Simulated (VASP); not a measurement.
# ZnO (ZnO (10-10), 2 layers) in VASP: notebook

Runs on ZnO (ZnO (10-10), 2 layers). Level: PBE. Tasks: single point.

Program: VASP 6.6.1. These are calculated values, not measurements. Logs are shortened: lines on timing, memory, paths and dates and some standing lists are left out, and cuts for length are marked.

## (1) The cell of the first run

The cell holds a slab with vacuum, 4 atoms: a = 3.279 Å, b = 5.294 Å, c = 16.947 Å, α = 90.00°, β = 90.00°, γ = 90.00°.

## (2) Single point, PBE

File INCAR:

```
ALGO = Normal
DIPOL = 0.5 0.5 0.500
EDIFF = 1E-6
ENCUT = 520
GGA = PE
IDIPOL = 3
ISIF = 2
ISMEAR = -1
LASPH = T
LCHARG = F
LDIPOL = T
LREAL = F
LWAVE = F
NBANDS = 26
NELM = 80
PREC = Accurate
SIGMA = 0.02
```

File KPOINTS:

```
k-points
0
Gamma
  9 6 1
```

File POSCAR:

```
ZnO
1.0
    3.2791047000      0.0000000000      0.0000000000
    0.0000000000      5.2939910131      0.0000000000
    0.0000000000      0.0000000000     16.9466000000
Zn O
2 2
Direct
    0.7500000000      0.0604846020      0.4720712123
    0.2500000000      0.5604846020      0.5279287877
    0.7500000000      0.4395153980      0.4720712123
    0.2500000000      0.9395153980      0.5279287877
```

Potentials or basis: VASP PAW PBE potentials, release 64 (Zn, O).

Started as:

```bash
$ cat potpaw_PBE.64/Zn/POTCAR potpaw_PBE.64/O/POTCAR > POTCAR
$ mpirun -np 1 vasp_std > vasp.out
```

OUTCAR:

```text
EDIFF = 1E-6
   ENCUT = 520
   GGA = PE
   ISIF = 2
   ISMEAR = -1
   LASPH = T
   LREAL = F
   NELM = 80
   PREC = Accurate

 ion  position               nearest neighbor table
   1  0.750  0.060  0.472-   4 2.00   4 2.00   3 2.01
   2  0.250  0.560  0.528-   3 2.00   3 2.00   4 2.01
   3  0.750  0.440  0.472-   2 2.00   2 2.00   1 2.01
   4  0.250  0.940  0.528-   1 2.00   1 2.00   2 2.01

  LATTYP: Found a simple orthorhombic cell.
 ALAT       =     3.2791047000
 B/A-ratio  =     1.6144623296
 C/A-ratio  =     5.1680570004

  Lattice vectors:

 A1 = (   3.2791047000,   0.0000000000,   0.0000000000)
 A2 = (   0.0000000000,   5.2939910131,   0.0000000000)
 A3 = (   0.0000000000,   0.0000000000,  16.9466000000)

Analysis of symmetry for initial positions (statically):
=====================================================================
 Subroutine PRICEL returns:
 Original cell was already a primitive cell.

 Routine SETGRP: Setting up the symmetry group for a
 simple orthorhombic supercell.

 Subroutine GETGRP returns: Found  4 space group operations
 (whereof  1 operations were pure point group operations)
 out of a pool of  8 trial point group operations.

The static configuration has the point symmetry C_1 .
 The point group associated with its full space group is C_2v.

Analysis of symmetry for dynamics (positions and initial velocities):
=====================================================================
 Subroutine PRICEL returns:
 Original cell was already a primitive cell.

 Routine SETGRP: Setting up the symmetry group for a
 simple orthorhombic supercell.

 Subroutine GETGRP returns: Found  4 space group operations
 (whereof  1 operations were pure point group operations)
 out of a pool of  8 trial point group operations.

The dynamic configuration has the point symmetry C_1 .
 The point group associated with its full space group is C_2v.

 Subroutine INISYM returns: Found  4 space group operations
 (whereof  1 operations are pure point group operations),
 and found     1 'primitive' translations

----------------------------------------------------------------------------------------

                                     Primitive cell

  volume of cell :     294.1854

  direct lattice vectors                    reciprocal lattice vectors
[... 88 lines left out ...]
   EDIFFG = 0.1E-04   stopping-criterion for IOM
   NSW    =      0    number of steps for IOM
   IBRION =     -1    ionic relax: 0-MD 1-quasi-New 2-CG
   NFREE  =      0    steps in history (QN), initial steepest desc. (CG)
   ISIF   =      2    stress and relaxation
   ISYM   =      2    0-nonsym 1-usesym 2-fastsym
   POTIM  = 0.5000    time-step for ionic-motion
   TEBEG  =    0.0;   TEEND  =   0.0 temperature during run
   PSTRESS=    0.0 pullay stress
   NELECT =      36.0000    total number of electrons
   NUPDOWN=      -1.0000    fix difference up-down
   EMIN   =  10.00;   EMAX   =-10.00  energy-range for DOS
   EFERMI =   0.00;   METHOD = LEGACY
   ISMEAR =    -1;   SIGMA  =   0.02  broadening in eV -4-tet -1-fermi 0-gaus
   EFERMI_NEDOS =   21; number of points for ismear=-14 and -15
   IALGO  =     38    algorithm
   IMIX   =      4    mixing-type and parameters
     AMIX     =   0.40;   BMIX     =  1.00
     AMIX_MAG =   1.60;   BMIX_MAG =  1.00
  volume/ion in A,a.u.               =      73.55       496.32
  Fermi-wavevector in a.u.,A,eV,Ry     =   0.812772  1.535916  8.987982  0.660598
  Thomas-Fermi vector in A             =   1.922375
   LORBIT       =      0    0 simple, 1 ext, 2 COOP (PROOUT), +10 PAW based schemes
   GGA     = PE    functional components
   LHFCALC =     F    Hartree Fock is set to
   AEXX    =    0.0000 exact exchange contribution
   IVDW    =     0    specifies the selected vdW correction
   LEPSILON=     F    determine dielectric tensor
   LRPA    =     F    only Hartree local field effects (RPA)
 non-spin polarized calculation
  energy-cutoff  :      520.00
  volume of cell :      294.19
 maximum number of plane-waves:      7970
   NGX = 13   NGY = 19   NGZ = 63

 number of electron      36.0000006 magnetization

 dipolmoment           0.000000      0.000000     -0.000000 electrons x Angstroem

 Free energy of the ion-electron system (eV)
  ---------------------------------------------------
  ext. energy  EPLUGINS =         0.00000000
  ---------------------------------------------------
  free energy    TOTEN  =       -15.75463802 eV

  energy without entropy =      -15.75463802  energy(sigma->0) =      -15.75463802

 E-fermi :  -3.9046     XC(G=0):  -2.5967

 val. band max:       -4.3035212006   @ k =   0.0000   0.0000   0.0000
 cond. band min:      -3.1245600555   @ k =   0.0000   0.0000   0.0000
 fundamental gap:      1.1789611450
 Fermi energy:        -3.9045935245

 k-point     1 :       0.0000    0.0000    0.0000
  band No.  band energies     occupation
      1     -21.0312      2.00000
      2     -20.5585      2.00000
      3      -9.8192      2.00000
      4      -9.7872      2.00000
      5      -9.6997      2.00000
      6      -9.5733      2.00000
[... 569 lines left out ...]
     25       4.8791      0.00000
     26       4.8791      0.00000

------------------------ aborting loop because EDIFF is reached ----------------------------------------

 vacuum level on the upper side and lower side of the slab       (xc-potential included)        -0.138        -0.138

  FORCE on cell =-STRESS in cart. coord.  units (eV):
  Direction    XX          YY          ZZ          XY          YZ          ZX
  --------------------------------------------------------------------------------------
  -------------------------------------------------------------------------------------
  Total       -2.6174870     -3.8436297     -2.8059598      0.0000000      0.0000000      0.0000000
  in kB      -14.2552243    -20.9329802    -15.2816752      0.0000000      0.0000000      0.0000000
  external PRESSURE =     -16.8232932 kB  Pullay stress =       0.0000000 kB

 VOLUME and BASIS-vectors are now :
 -----------------------------------------------------------------------------
  energy-cutoff  :      520.00
  volume of cell :      294.19
      direct lattice vectors                 reciprocal lattice vectors
     3.279104700  0.000000000  0.000000000     0.304961290  0.000000000  0.000000000
     0.000000000  5.293991013  0.000000000     0.000000000  0.188893407  0.000000000
     0.000000000  0.000000000 16.946600000     0.000000000  0.000000000  0.059008887

 POSITION                                       TOTAL-FORCE (eV/Angst)
 -----------------------------------------------------------------------------------
      2.45933      0.32020      8.00000        -0.000000      0.484497      1.830192
      0.81978      2.96720      8.94660        -0.000000      0.484497     -1.830192
      2.45933      2.32679      8.00000         0.000000     -0.484497      1.082413
      0.81978      4.97379      8.94660         0.000000     -0.484497     -1.082413
 -----------------------------------------------------------------------------------
    total drift:                                0.000000      0.002613     -0.000024

  FREE ENERGIE OF THE ION-ELECTRON SYSTEM (eV)
  ---------------------------------------------------
  free  energy   TOTEN  =       -15.7546380184 eV

  energy  without entropy=      -15.7546380184  energy(sigma->0) =      -15.75463802

 vacuum level on the upper side and lower side of the slab         0.883         0.883
```

stdout:

```text
POSCAR found type information on POSCAR ZnO
 POSCAR found :  2 types and       4 ions
 scaLAPACK will be used
 LDA part: xc-table for (Slater+PW92), standard interpolation
 POSCAR, INCAR and KPOINTS ok, starting setup
 FFT: planning ... GRIDC
 FFT: planning ... GRID_SOFT
 FFT: planning ... GRID
 WAVECAR not read
 entering main loop
```

Run time: 1.9 min. Hardware: 1 thread of Intel Xeon 6975P-C (Granite Rapids), shared host; peak memory 0.41 GiB.

What came out:

* Free energy: -15.7546 eV
* Largest force: 1.893 eV/Å
* Band gap on the k mesh: 1.18 eV, direct

Forces on the atoms (eV/Å):
```
Zn   0.000  0.484  1.830
Zn   0.000  0.484 -1.830
O    0.000 -0.484  1.082
O    0.000 -0.484 -1.082
```

## (3) Single point, PBE

File INCAR:

```
SYSTEM = ZnO
PREC = Accurate
ENCUT = 520
EDIFF = 1E-6
ISMEAR = -1
SIGMA = 0.02
LREAL = .FALSE.
LASPH = .TRUE.
NELM = 100
ALGO = Normal
ISIF = 2
LWAVE = .FALSE.
LCHARG = .FALSE.
LDIPOL = .TRUE.
IDIPOL = 3
DIPOL = 0.5 0.5 0.500
GGA = PE
NBANDS = 26
```

File KPOINTS:

```
regular mesh
0
G
  9 6 1
  0 0 0
```

File POSCAR:

```
ZnO
1.0
    3.2791047000      0.0000000000      0.0000000000
    0.0000000000      5.2939910131      0.0000000000
    0.0000000000      0.0000000000     16.9466000000
Zn O
2 2
Direct
    0.7500000000      0.0813865661      0.5095939975
    0.2500000000      0.5813875750      0.4904059394
    0.7500000000      0.4186134862      0.4742816960
    0.2500000000      0.9186123728      0.5257183671
```

Potentials or basis: VASP PAW PBE potentials, release 64 (Zn, O).

Started as:

```bash
$ cat potpaw_PBE.64/Zn/POTCAR potpaw_PBE.64/O/POTCAR > POTCAR
$ mpirun -np 1 vasp_std > vasp.out
```

OUTCAR:

```text
SYSTEM = ZnO
   PREC = Accurate
   ENCUT = 520
   EDIFF = 1E-6
   ISMEAR = -1
   LREAL = .FALSE.
   LASPH = .TRUE.
   NELM = 100
   ISIF = 2
   GGA = PE

 ion  position               nearest neighbor table
   1  0.750  0.081  0.510-   4 1.87   4 1.87   3 1.88
   2  0.250  0.581  0.490-   3 1.87   3 1.87   4 1.88
   3  0.750  0.419  0.474-   2 1.87   2 1.87   1 1.88
   4  0.250  0.919  0.526-   1 1.87   1 1.87   2 1.88

  LATTYP: Found a simple orthorhombic cell.
 ALAT       =     3.2791047000
 B/A-ratio  =     1.6144623296
 C/A-ratio  =     5.1680570004

  Lattice vectors:

 A1 = (   3.2791047000,   0.0000000000,   0.0000000000)
 A2 = (   0.0000000000,   5.2939910131,   0.0000000000)
 A3 = (   0.0000000000,   0.0000000000,  16.9466000000)

Analysis of symmetry for initial positions (statically):
=====================================================================
 Subroutine PRICEL returns:
 Original cell was already a primitive cell.

 Routine SETGRP: Setting up the symmetry group for a
 simple orthorhombic supercell.

 Subroutine GETGRP returns: Found  4 space group operations
 (whereof  1 operations were pure point group operations)
 out of a pool of  8 trial point group operations.

The static configuration has the point symmetry C_1 .
 The point group associated with its full space group is C_2v.

Analysis of symmetry for dynamics (positions and initial velocities):
=====================================================================
 Subroutine PRICEL returns:
 Original cell was already a primitive cell.

 Routine SETGRP: Setting up the symmetry group for a
 simple orthorhombic supercell.

 Subroutine GETGRP returns: Found  4 space group operations
 (whereof  1 operations were pure point group operations)
 out of a pool of  8 trial point group operations.

The dynamic configuration has the point symmetry C_1 .
 The point group associated with its full space group is C_2v.

 Subroutine INISYM returns: Found  4 space group operations
 (whereof  1 operations are pure point group operations),
 and found     1 'primitive' translations

----------------------------------------------------------------------------------------

                                     Primitive cell

  volume of cell :     294.1854

  direct lattice vectors                    reciprocal lattice vectors
     3.279104700  0.000000000  0.000000000     0.304961290  0.000000000  0.000000000
     0.000000000  5.293991013  0.000000000     0.000000000  0.188893407  0.000000000
     0.000000000  0.000000000 16.946600000     0.000000000  0.000000000  0.059008887

  length of vectors
     3.279104700  5.293991013 16.946600000     0.304961290  0.188893407  0.059008887

  position of ions in fractional coordinates (direct lattice)
     0.750000000  0.081386566  0.509593997
     0.250000000  0.581387575  0.490405939
     0.750000000  0.418613486  0.474281696
     0.250000000  0.918612373  0.525718367

  ion indices of the primitive-cell ions
   primitive index   ion index
                 1           1
                 2           2
                 3           3
                 4           4

[... 30 lines left out ...]
  0.222222  0.000000  0.000000      2.000000
  0.333333  0.000000  0.000000      2.000000
  0.444444  0.000000  0.000000      2.000000
  0.000000  0.166667  0.000000      2.000000
[... 12 lines left out ...]
  0.333333  0.500000  0.000000      2.000000
  0.444444  0.500000  0.000000      2.000000
   k-points           NKPTS =     20   k-points in BZ     NKDIM =     20   number of bands    NBANDS=     26
   number of dos      NEDOS =    301   number of ions     NIONS =      4
   total plane-waves  NPLWV = 120960
   dimension x,y,z NGX =    24 NGY =   40 NGZ =  126
   dimension x,y,z NGXF=    48 NGYF=   80 NGZF=  252
   ions per type =               2   2
   NGX,Y,Z   is equivalent  to a cutoff of  12.17, 12.56, 12.36 a.u.
   NGXF,Y,Z  is equivalent  to a cutoff of  24.34, 25.12, 24.72 a.u.
 SYSTEM =  ZnO
   PREC   = accura    normal or accurate (medium, high low for compatibility)
   ISTART =      0    job   : 0-new  1-cont  2-samecut
   ICHARG =      2    charge: 1-file 2-atom 10-const
   ISPIN  =      1    spin polarized calculation?
   LNONCOLLINEAR =      F non collinear calculations
   LSORBIT =      F    spin-orbit coupling
   LASPH  =      T    aspherical Exc in radial PAW
   ENCUT  =  520.0 eV  38.22 Ry    6.18 a.u.   6.10  9.84 31.51*2*pi/ulx,y,z
   NELM   =    100;   NELMIN=  2; NELMDL= -5     # of ELM steps
   EDIFF  = 0.1E-05   stopping-criterion for ELM
   LREAL  =      F    real-space projection
   EDIFFG = 0.1E-04   stopping-criterion for IOM
   NSW    =      0    number of steps for IOM
   IBRION =     -1    ionic relax: 0-MD 1-quasi-New 2-CG
   NFREE  =      0    steps in history (QN), initial steepest desc. (CG)
   ISIF   =      2    stress and relaxation
   ISYM   =      2    0-nonsym 1-usesym 2-fastsym
   POTIM  = 0.5000    time-step for ionic-motion
   TEBEG  =    0.0;   TEEND  =   0.0 temperature during run
   PSTRESS=    0.0 pullay stress
   NELECT =      36.0000    total number of electrons
   NUPDOWN=      -1.0000    fix difference up-down
   EMIN   =  10.00;   EMAX   =-10.00  energy-range for DOS
   EFERMI =   0.00;   METHOD = LEGACY
   ISMEAR =    -1;   SIGMA  =   0.02  broadening in eV -4-tet -1-fermi 0-gaus
   EFERMI_NEDOS =   21; number of points for ismear=-14 and -15
   IALGO  =     38    algorithm
   IMIX   =      4    mixing-type and parameters
     AMIX     =   0.40;   BMIX     =  1.00
     AMIX_MAG =   1.60;   BMIX_MAG =  1.00
  volume/ion in A,a.u.               =      73.55       496.32
  Fermi-wavevector in a.u.,A,eV,Ry     =   0.812772  1.535916  8.987982  0.660598
  Thomas-Fermi vector in A             =   1.922375
   LORBIT       =      0    0 simple, 1 ext, 2 COOP (PROOUT), +10 PAW based schemes
   GGA     = PE    functional components
   LHFCALC =     F    Hartree Fock is set to
   AEXX    =    0.0000 exact exchange contribution
   IVDW    =     0    specifies the selected vdW correction
   LEPSILON=     F    determine dielectric tensor
   LRPA    =     F    only Hartree local field effects (RPA)
 non-spin polarized calculation
  energy-cutoff  :      520.00
  volume of cell :      294.19
 maximum number of plane-waves:      7970
   NGX = 13   NGY = 19   NGZ = 63

 dipolmoment           0.000000      0.000000      0.000000 electrons x Angstroem

 number of electron      35.9999976 magnetization

 dipolmoment           0.000000      0.000000     -0.000002 electrons x Angstroem

 Free energy of the ion-electron system (eV)
  ---------------------------------------------------
  ext. energy  EPLUGINS =         0.00000000
  ---------------------------------------------------
  free energy    TOTEN  =       -16.80630679 eV

  energy without entropy =      -16.80630679  energy(sigma->0) =      -16.80630679

 E-fermi :  -3.8397     XC(G=0):  -2.4814

 val. band max:       -4.3359803967   @ k =   0.0000   0.0000   0.0000
 cond. band min:      -2.5510595548   @ k =   0.0000   0.0000   0.0000
 fundamental gap:      1.7849208420
 Fermi energy:        -3.8396845102

 k-point     1 :       0.0000    0.0000    0.0000
  band No.  band energies     occupation
      1     -22.0010      2.00000
      2     -21.4623      2.00000
      3     -10.6292      2.00000
      4     -10.4415      2.00000
      5     -10.2764      2.00000
      6      -9.6883      2.00000
[... 569 lines left out ...]
     25       5.0090      0.00000
     26       5.0091      0.00000

------------------------ aborting loop because EDIFF is reached ----------------------------------------

 vacuum level on the upper side and lower side of the slab       (xc-potential included)        -0.097        -0.097

  FORCE on cell =-STRESS in cart. coord.  units (eV):
  Direction    XX          YY          ZZ          XY          YZ          ZX
  --------------------------------------------------------------------------------------
  -------------------------------------------------------------------------------------
  Total        2.4279350      2.9405140      0.0092653      0.0000000      0.0000000      0.0000000
  in kB       13.2228961     16.0144773      0.0504602      0.0000000      0.0000000      0.0000000
  external PRESSURE =       9.7626112 kB  Pullay stress =       0.0000000 kB

 VOLUME and BASIS-vectors are now :
 -----------------------------------------------------------------------------
  energy-cutoff  :      520.00
  volume of cell :      294.19
      direct lattice vectors                 reciprocal lattice vectors
     3.279104700  0.000000000  0.000000000     0.304961290  0.000000000  0.000000000
     0.000000000  5.293991013  0.000000000     0.000000000  0.188893407  0.000000000
     0.000000000  0.000000000 16.946600000     0.000000000  0.000000000  0.059008887

 POSITION                                       TOTAL-FORCE (eV/Angst)
 -----------------------------------------------------------------------------------
      2.45933      0.43086      8.63589        -0.000000      0.000064      0.008058
      0.81978      3.07786      8.31071        -0.000000      0.000064     -0.008058
      2.45933      2.21614      8.03746         0.000000     -0.000064     -0.055367
      0.81978      4.86313      8.90914         0.000000     -0.000064      0.055367
 -----------------------------------------------------------------------------------
    total drift:                                0.000000      0.004720     -0.001330

  FREE ENERGIE OF THE ION-ELECTRON SYSTEM (eV)
  ---------------------------------------------------
  free  energy   TOTEN  =       -16.8063067924 eV

  energy  without entropy=      -16.8063067924  energy(sigma->0) =      -16.80630679

 vacuum level on the upper side and lower side of the slab         1.002         1.002
```

stdout:

```text
POSCAR found type information on POSCAR ZnO
 POSCAR found :  2 types and       4 ions
 scaLAPACK will be used
 LDA part: xc-table for (Slater+PW92), standard interpolation
 POSCAR, INCAR and KPOINTS ok, starting setup
 FFT: planning ... GRIDC
 FFT: planning ... GRID_SOFT
 FFT: planning ... GRID
 WAVECAR not read
 entering main loop
```

Wall time 97 s (1 thread of Intel Xeon 6975P-C (Granite Rapids), shared host); peak memory 0.41 GiB.

Results:

| Quantity | Value |
| --- | --- |
| Free energy | -16.8063 eV |
| Largest force | 0.055 eV/Å |
| Band gap on the k mesh | 1.78 eV, direct |

Forces on the atoms (eV/Å):
```
Zn   0.000  0.000  0.008
Zn   0.000  0.000 -0.008
O    0.000  0.000 -0.055
O    0.000  0.000  0.055
```

## (4) Single point, PBE

File INCAR:

```
ALGO = Normal ; DIPOL = 0.5 0.5 0.500
EDIFF = 1E-7 ; ENCUT = 520
GGA = PE ; IDIPOL = 3
ISIF = 2 ; ISMEAR = -1
LASPH = True ; LCHARG = True
LDIPOL = True ; LELF = True
LREAL = False ; LVACPOTAV = True
LVHAR = True ; LWAVE = False
NBANDS = 26 ; NELM = 80
PREC = Accurate ; SIGMA = 0.02
```

File KPOINTS:

```
k-points
0
Gamma
  9 6 1
```

POSCAR is that of step 3.

Started as:

```bash
$ cat potpaw_PBE.64/Zn/POTCAR potpaw_PBE.64/O/POTCAR > POTCAR
$ mpirun -np 1 vasp_std > vasp.out
```

It took 92 s on 1 thread of Intel Xeon 6975P-C (Granite Rapids), shared host; peak memory 0.41 GiB.

Results (log left out):

```yaml
Free_energy: -16.8063 eV
Largest_force: 0.055 eV/Å
Band_gap_on_the_k_mesh: 1.78 eV, direct
```

Forces on the atoms (eV/Å):
```
Zn   0.000  0.000  0.008
Zn   0.000  0.000 -0.008
O    0.000  0.000 -0.055
O    0.000  0.000  0.055
```

Levels at points of the mesh, in eV from the valence-band top:
| k point | band 15 | band 16 | band 17 | band 18 | band 19 | band 20 | band 21 | band 22 |
| --- | --- | --- | --- | --- | --- | --- | --- | --- |
| (0.00, 0.00, 0.00) | -1.96 | -1.41 | 0.00 | 0.00 | 1.78 | 4.49 | 5.31 | 5.97 |
| (0.00, 0.50, 0.00) | -0.92 | -0.92 | -0.90 | -0.90 | 3.85 | 3.85 | 5.36 | 5.36 |
